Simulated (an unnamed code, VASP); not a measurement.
**ZnO: VASP beside the unnamed code**

```xyz
4
Lattice="3.2707 0.0000 0.0000 -1.6354 2.8325 0.0000 0.0000 0.0000 17.5000" Properties=species:S:1:pos:R:3 pbc="T T T"
Zn    0.0000    1.8884    4.5000
Zn    0.0000    1.8884    9.8000
O     1.6354    0.9442    4.5000
O     1.6354    0.9442    9.8000
```

Alike in both runs: task single point; functional PBE; dispersion D3(BJ); k mesh 9 × 9 × 1; occupations gaussian, width 0.05 eV; no spin polarisation.

```csv
,VASP,unnamed code
version,VASP 6.6.1,unnamed code
potentials or method,"VASP PAW PBE potentials, release 64 (Zn, O), cutoff 520 eV","scalar-relativistic, plane waves, PAW"
valence electrons in the cell,36,36
```

VASP gave:

```
gap on the k mesh at the Fermi level (eV) : 1.49
least direct gap on the mesh (eV)         : 1.49
rms of the force components (eV/Å)        : 0.010
```

**Question.** What did the unnamed code give for the same quantities?

**Answer.** gap on the k mesh at the Fermi level (eV): 1.48; least direct gap on the mesh (eV): 1.48; rms of the force components (eV/Å): 0.011.

The unnamed code's warnings: xc potential rough in thin density.

Time and hardware:

|  | VASP | unnamed code |
| --- | --- | --- |
| wall time | not given | 3.6 s |
| run on | 1 core | 1 thread |
| processor | Intel Xeon 8259CL | Arm Neoverse V2 |
| launch command | `mpirun -np 1 vasp_std > vasp.out` | `dft run input.yaml --threads 1 --pin off --max-ram 3072MiB --backend cpu --events-out ev --progress --plain --runs-dir out` |

Each time is that of a single run on a host shared with other jobs, which can slow it. A run may also have computed things that aren't shown. The unnamed code was a development build. These times show the scale of the cost.
